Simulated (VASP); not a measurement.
# Cu3Pd: single point with LDA

Crystal: Cu3Pd.

```
Cu Pd
1.0
     3.69700    0.00000    0.00000
     0.00000    3.69700    0.00000
     0.00000    0.00000    3.65900
Cu Pd
3 1
Direct
  0.00517 0.49391 0.49898
  0.49479 0.00350 0.50075
  0.49742 0.50487 0.00005
  0.00156 0.99864 0.00013
```

```
Program             : VASP 6.6.1
Task                : single point
Functional          : LDA
Potentials or basis : VASP PAW LDA potentials, release 64 (Cu, Pd)
Cutoff              : 520 eV
k mesh              : 5 × 5 × 5
Occupations         : fermi-dirac, width 0.08 eV
Spin                : no spin polarisation
```

```yaml
Pressure: -9.1 GPa
Largest_force: 0.207 eV/Å
Band_gap_on_the_k_mesh: zero (an odd number of electrons rules out a gap without spin polarisation)
```

Forces on the atoms (eV/Å):
```
Cu  -0.139  0.151  0.027
Cu   0.197 -0.059 -0.015
Cu   0.133 -0.109 -0.003
Pd  -0.191  0.017 -0.009
```

Stress tensor (GPa, compression positive):
```
-9.13 -0.08 -0.01
-0.08 -9.16  0.00
-0.01  0.00 -8.86
```

Levels at points of the mesh, in eV from the Fermi level:
```
           k point  band 19  band 20  band 21  band 22  band 23  band 24
(0.00, 0.00, 0.00)    -0.57    -0.52    -0.52     1.89     1.89     2.09
```

It took 3.1 min on 1 thread of Intel Xeon 8259CL, with other jobs on the host, peak memory 0.2 GiB.

Caveat: the cell stands under tension.
